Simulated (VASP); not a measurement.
Write the native input for VASP 6.6.1 that does the following.

```yaml
Task: single point
Functional: PBE
Potentials_or_basis: VASP PAW PBE potentials, release 64 (Ag)
Cutoff: 520 eV
k_mesh: 3 × 3 × 1
Occupations: gaussian, width 0.1 eV
Spin: no spin polarisation
Dipole_correction: no
Further_INCAR_settings: LREAL = Auto; ALGO = Normal; EDIFF = 1e-06; NBANDS = 174
```

The structure of Ag lies in POSCAR:

```
Ag
1.0
    8.8034794258      0.0000000000      0.0000000000
    0.0000000000      8.8034794258      0.0000000000
    0.0000000000      0.0000000000     16.1500000000
Ag
28
Direct
    0.0000000000      0.0000000000      0.3715170279
    0.3333333172      0.0000000000      0.3715170279
    0.6666666344      0.0000000000      0.3715170279
    0.0000000000      0.3333333172      0.3715170279
    0.3333333172      0.3333333172      0.3715170279
    0.6666666344      0.3333333172      0.3715170279
    0.0000000000      0.6666666344      0.3715170279
    0.3333333172      0.6666666344      0.3715170279
    0.6666666344      0.6666666344      0.3715170279
    0.1666585368      0.1666626261      0.4968820433
    0.4983481857      0.1666575145      0.4970892260
    0.8350305197      0.1666586504      0.4971162848
    0.1666488815      0.4983372810      0.4970949845
    0.4988954693      0.4988883131      0.4970542415
    0.8344701731      0.4988829743      0.4970761610
    0.1666500175      0.8350187062      0.4971085449
    0.4988933111      0.8344608586      0.4970651393
    0.8344741488      0.8344677876      0.4970871827
   -0.0026268023     -0.0026112403      0.6252601238
    0.3360255482     -0.0027541383      0.6251782663
    0.6666969633      0.0008526174      0.6224900929
   -0.0026993872      0.3359786349      0.6252198762
    0.3360927943      0.3361161942      0.6251352322
    0.6666949187      0.3324856978      0.6224910217
    0.0008550029      0.6666823100      0.6224897833
    0.3324884240      0.6666802654      0.6224916409
    0.6666647034      0.6666657257      0.6209614861
    0.1671860555      0.1669263855      0.7385906502
```

The input as run:

INCAR

```
PREC = Accurate
ENCUT = 520
EDIFF = 1E-6
ISMEAR = 0
SIGMA = 0.1
LREAL = Auto
LASPH = True
NELM = 100
ALGO = Normal
ISIF = 2
LWAVE = False
LCHARG = False
GGA = PE
NBANDS = 174
LUSENCCL = False
```

KPOINTS

```
regular mesh
0
Gamma
  3 3 1
```

Potentials or basis: VASP PAW PBE potentials, release 64 (Ag).

Launch:

```console
$ cat potpaw_PBE.64/Ag/POTCAR > POTCAR
$ mpirun -np 1 vasp_std > vasp.out
```

It gave:

| Quantity | Value |
| --- | --- |
| Largest force | 0.071 eV/Å |
| Band gap on the k mesh | zero (bands 154 and 155 overlap by 1.09 eV) |

Caveat: there is no dipole correction, which matters where the two faces differ.

It took 4.3 min on 1 × NVIDIA H100 80GB with 1 thread of AMD EPYC 7R13 Processor (Zen 3), on a shared host, peak memory 2.1 GiB.
